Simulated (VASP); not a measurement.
Write the native input for VASP 6.6.1 that does the following.

| Property | Result |
| --- | --- |
| Task | relaxation of cell and atoms |
| Functional | PBE |
| Potentials or basis | VASP PAW PBE potentials, release 64 (Sm_3, Ta_pv), 4f in core |
| Cutoff | 500 eV |
| k mesh | 8 × 8 × 8 |
| Occupations | gaussian, width 0.1 eV |
| Spin | no spin polarisation |
| Dipole correction | no |
| Further INCAR settings | ALGO = Normal; EDIFF = 1e-07; IBRION = 2; EDIFFG = -0.01; NSW = 100; ISIF = 3 |

The structure of Sm3Ta lies in POSCAR:

```
Sm3Ta
1.0
    0.0000000000      3.8033655550      3.8033655550
    3.8033655550      0.0000000000      3.8033655550
    3.8033655550      3.8033655550      0.0000000000
Sm Ta
3 1
Direct
    0.2500000000      0.2500000000      0.2500000000
    0.7500000000      0.7500000000      0.7500000000
    0.5000000000      0.5000000000      0.5000000000
    0.0000000000      0.0000000000      0.0000000000
```

The cell was generated, and may not be a known phase.

These files were run (other wordings do the same):

INCAR

```
SYSTEM = Sm3Ta
ALGO = Normal
EDIFF = 1E-7
EDIFFG = -0.01
ENCUT = 500
GGA = PE
GGA_COMPAT = .False.
IBRION = 2
ISIF = 3
ISMEAR = 0
LASPH = .True.
LCHARG = .False.
LMAXMIX = 6
LREAL = .False.
LWAVE = .False.
NELM = 200
NELMIN = 4
NSW = 100
PREC = Accurate
SIGMA = 0.1
```

KPOINTS

```
k-points
0
Gamma
  8 8 8
  0 0 0
```

Potentials or basis: VASP PAW PBE potentials, release 64 (Sm_3, Ta_pv), 4f in core.

Command:

```console
$ cat potpaw_PBE.64/Sm_3/POTCAR potpaw_PBE.64/Ta_pv/POTCAR > POTCAR
$ mpirun -np 1 vasp_std > vasp.out
```

Results of the run:

```yaml
Relaxed_volume: 27.60 Å³/atom
Relaxed_cell: a = 5.385 Å, b = 5.385 Å, c = 5.385 Å, α = 60.00°, β = 60.00°, γ = 60.00°
Space_group_after_relaxing_to_0.1_Å: Fm-3m (No. 225)
Energy_gained_by_relaxing: 0.1 meV/atom
Ionic_steps: 3
Pressure_after_relaxing: 0.0 GPa
Band_gap_on_the_k_mesh: zero (bands 22 and 23 overlap by 0.33 eV)
```

Caveat: spin-orbit coupling is left out, which moves the levels of the heavy elements; the 4f electrons are frozen in the core, so they carry no moment and show no levels.

Run time: 86 s on 1 thread of Intel(R) Xeon(R) 6975P-C (Granite Rapids), with other jobs on the host, peak memory 0.28 GiB.
